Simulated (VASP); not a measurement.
# Ti (Immm) in VASP: single point with PBE

Aim: the single point of Ti with PBE.

Everything below comes from runs of VASP 6.6.1. Logs are shortened: lines on timing, memory, paths and dates and some standing lists are left out, and cuts for length are marked.

## 1. The cell of the first run

Symmetry: Immm, No. 71, orthorhombic system. The conventional cell has a = 2.919 Å, b = 3.024 Å, c = 3.982 Å, α = 90.00°, β = 90.00°, γ = 90.00°. Within 3.8 Å of Ti (site symmetry mmm) lie 12 Ti at 2.89 to 3.02 Å.

## 2. Single point, PBE (uniaxial strain along a: +4.0 %, then relaxed in part)

INCAR reads:

```
ALGO     = Fast           # electronic algorithm
EDIFF    = 1E-6           # SCF threshold, eV
ENCUT    = 520            # plane-wave cutoff, eV
GGA      = PE             # functional
ISIF     = 2              # what is computed and relaxed
ISMEAR   = 0              # smearing method
LASPH    = True           # aspherical terms in the spheres
LCHARG   = False          # write CHGCAR
LREAL    = False          # projectors in reciprocal space
LWAVE    = False          # write WAVECAR
NBANDS   = 19             # bands
NELM     = 80             # most SCF steps
PREC     = Accurate       # precision mode
SIGMA    = 0.1            # smearing width, eV
```

KPOINTS reads:

```
k-points
0
Gamma
  14 14 10
```

POSCAR reads:

```
Ti
1.0
    2.1382582147      2.1382582147      0.0000000000
   -2.0637003694      2.0637003694      0.0000000000
    0.0000000000      0.0000000000      3.9819562330
Ti
2
Direct
    0.0000000000      0.0000000000      0.0000000000
    0.5000000000      0.5000000000      0.5000000000
```

Potentials or basis: VASP PAW PBE potentials, release 64 (Ti_sv).

Started as:

```bash
$ cat potpaw_PBE.64/Ti_sv/POTCAR > POTCAR
$ mpirun -np 1 vasp_std > vasp.out
```

OUTCAR:

```text
EDIFF = 1E-6
   ENCUT = 520
   GGA = PE
   ISIF = 2
   ISMEAR = 0
   LASPH = True
   LREAL = False
   NELM = 80
   PREC = Accurate

 ion  position               nearest neighbor table
   1  0.000  0.000  0.000-   2 2.89   2 2.89   2 2.89   2 2.89   2 2.89   2 2.89   2 2.89   2 2.89

   2  0.500  0.500  0.500-   1 2.89   1 2.89   1 2.89   1 2.89   1 2.89   1 2.89   1 2.89   1 2.89

  LATTYP: Found a simple orthorhombic cell.
 ALAT       =     2.9185130511
 B/A-ratio  =     1.0361282318
 C/A-ratio  =     1.3643784226

  Lattice vectors:

 A1 = (   2.0637003694,  -2.0637003694,   0.0000000000)
 A2 = (   2.1382582147,   2.1382582147,   0.0000000000)
 A3 = (   0.0000000000,   0.0000000000,   3.9819562330)

Analysis of symmetry for initial positions (statically):
=====================================================================
 Subroutine PRICEL returns following result:

  LATTYP: Found a body centered orthorhombic cell.
 ALAT       =     2.9185130511
 B/A-ratio  =     1.0361282318
 C/A-ratio  =     1.3643784226

  Lattice vectors:

 A1 = (  -2.1009792920,  -0.0372789227,  -1.9909781165)
 A2 = (   2.1009792920,   0.0372789227,  -1.9909781165)
 A3 = (  -0.0372789226,  -2.1009792920,   1.9909781165)

   2 primitive cells build up your supercell.

 Routine SETGRP: Setting up the symmetry group for a
 simple orthorhombic supercell.

 Subroutine GETGRP returns: Found  8 space group operations
 (whereof  8 operations were pure point group operations)
 out of a pool of  8 trial point group operations.

The static configuration has the point symmetry D_2h.

Analysis of symmetry for dynamics (positions and initial velocities):
=====================================================================
 Subroutine PRICEL returns following result:

  LATTYP: Found a body centered orthorhombic cell.
 ALAT       =     2.9185130511
 B/A-ratio  =     1.0361282318
 C/A-ratio  =     1.3643784226

  Lattice vectors:

 A1 = (  -2.1009792920,  -0.0372789227,  -1.9909781165)
 A2 = (   2.1009792920,   0.0372789227,  -1.9909781165)
 A3 = (  -0.0372789226,  -2.1009792920,   1.9909781165)

   2 primitive cells build up your supercell.

 Routine SETGRP: Setting up the symmetry group for a
[... 97 lines left out ...]
   ICHARG =      2    charge: 1-file 2-atom 10-const
   ISPIN  =      1    spin polarized calculation?
   LNONCOLLINEAR =      F non collinear calculations
   LSORBIT =      F    spin-orbit coupling
   LASPH  =      T    aspherical Exc in radial PAW
   ENCUT  =  520.0 eV  38.22 Ry    6.18 a.u.   5.62  5.43  7.40*2*pi/ulx,y,z
   NELM   =     80;   NELMIN=  2; NELMDL= -5     # of ELM steps
   EDIFF  = 0.1E-05   stopping-criterion for ELM
   LREAL  =      F    real-space projection
   EDIFFG = 0.1E-04   stopping-criterion for IOM
   NSW    =      0    number of steps for IOM
   IBRION =     -1    ionic relax: 0-MD 1-quasi-New 2-CG
   NFREE  =      0    steps in history (QN), initial steepest desc. (CG)
   ISIF   =      2    stress and relaxation
   ISYM   =      2    0-nonsym 1-usesym 2-fastsym
   POTIM  = 0.5000    time-step for ionic-motion
   TEBEG  =    0.0;   TEEND  =   0.0 temperature during run
   PSTRESS=    0.0 pullay stress
   NELECT =      24.0000    total number of electrons
   NUPDOWN=      -1.0000    fix difference up-down
   EMIN   =  10.00;   EMAX   =-10.00  energy-range for DOS
   EFERMI =   0.00;   METHOD = LEGACY
   ISMEAR =     0;   SIGMA  =   0.10  broadening in eV -4-tet -1-fermi 0-gaus
   EFERMI_NEDOS =   21; number of points for ismear=-14 and -15
   IALGO  =     68    algorithm
   IMIX   =      4    mixing-type and parameters
     AMIX     =   0.40;   BMIX     =  1.00
     AMIX_MAG =   1.60;   BMIX_MAG =  1.00
  volume/ion in A,a.u.               =      17.57       118.58
  Fermi-wavevector in a.u.,A,eV,Ry     =   1.441675  2.724371 28.278729  2.078428
  Thomas-Fermi vector in A             =   2.560281
   LORBIT       =      0    0 simple, 1 ext, 2 COOP (PROOUT), +10 PAW based schemes
   GGA     = PE    functional components
   LHFCALC =     F    Hartree Fock is set to
   AEXX    =    0.0000 exact exchange contribution
   IVDW    =     0    specifies the selected vdW correction
   LEPSILON=     F    determine dielectric tensor
   LRPA    =     F    only Hartree local field effects (RPA)
 non-spin polarized calculation
 RMM-DIIS sequential band-by-band and
 Gauss-broadening in eV      SIGMA  =   0.10
  energy-cutoff  :      520.00
  volume of cell :       35.14
 maximum number of plane-waves:       979
 NGX is ok and might be reduce to    24

 number of electron      23.9999997 magnetization

 Free energy of the ion-electron system (eV)
  ---------------------------------------------------
  ext. energy  EPLUGINS =         0.00000000
  ---------------------------------------------------
  free energy    TOTEN  =       -15.54823452 eV

  energy without entropy =      -15.53059002  energy(sigma->0) =      -15.53941227

 E-fermi :   8.0893     XC(G=0): -11.4437

 val. band max:        8.0821864341   @ k =   0.4286   0.2143   0.1000
 cond. band min:       8.0908675817   @ k =   0.3571   0.0000   0.4000
 fundamental gap:      0.0086811476
 Fermi energy:         8.0892627220

 k-point     1 :       0.0000    0.0000    0.0000
  band No.  band energies     occupation
      1     -48.6343      2.00000
      2     -48.4654      2.00000
      3     -25.1022      2.00000
      4     -24.8024      2.00000
      5     -24.7372      2.00000
      6     -24.5246      2.00000
[... 505 lines left out ...]
      6     -24.7731      2.00000
[... 11 lines left out ...]
     18      10.8203      0.00000
     19      12.3160      0.00000

 [... further k-points ...]

------------------------ aborting loop because EDIFF is reached ----------------------------------------

  FORCE on cell =-STRESS in cart. coord.  units (eV):
  Direction    XX          YY          ZZ          XY          YZ          ZX
  --------------------------------------------------------------------------------------
  -------------------------------------------------------------------------------------
  Total       -0.4672455     -0.4672455     -0.0815977     -0.3778584      0.0000000      0.0000000
  in kB      -21.3021009    -21.3021009     -3.7201068    -17.2268714      0.0000000      0.0000000
  external PRESSURE =     -15.4414362 kB  Pullay stress =       0.0000000 kB

 VOLUME and BASIS-vectors are now :
 -----------------------------------------------------------------------------
  energy-cutoff  :      520.00
  volume of cell :       35.14
      direct lattice vectors                 reciprocal lattice vectors
     2.138258215  2.138258215  0.000000000     0.233835183  0.233835183  0.000000000
    -2.063700369  2.063700369  0.000000000    -0.242283234  0.242283234  0.000000000
     0.000000000  0.000000000  3.981956233     0.000000000  0.000000000  0.251132846

 POSITION                                       TOTAL-FORCE (eV/Angst)
 -----------------------------------------------------------------------------------
      0.00000      0.00000      0.00000         0.000000      0.000000      0.000000
      0.03728      2.10098      1.99098        -0.000000     -0.000000     -0.000000
 -----------------------------------------------------------------------------------
    total drift:                               -0.000000      0.000000     -0.000000

  FREE ENERGIE OF THE ION-ELECTRON SYSTEM (eV)
  ---------------------------------------------------
  free  energy   TOTEN  =       -15.5482345250 eV

  energy  without entropy=      -15.5305900166  energy(sigma->0) =      -15.53941227
```

Run time: 7.3 min. Hardware: 1 thread of Intel Xeon Platinum 8259CL at 2.50GHz (Skylake/Cascade Lake), shared host; peak memory 0.31 GiB.

What came out:

- Free energy: -15.5482 eV
- Pressure: -1.5 GPa
- Band gap on the k mesh: zero (bands 12 and 13 overlap by 1.23 eV)

Stress tensor (GPa, compression positive):
```
-2.13 -1.72  0.00
-1.72 -2.13  0.00
 0.00  0.00 -0.37
```

Caveat: the cell differs from its parent crystal (uniaxial strain along a: +4.0 %, then relaxed in part).
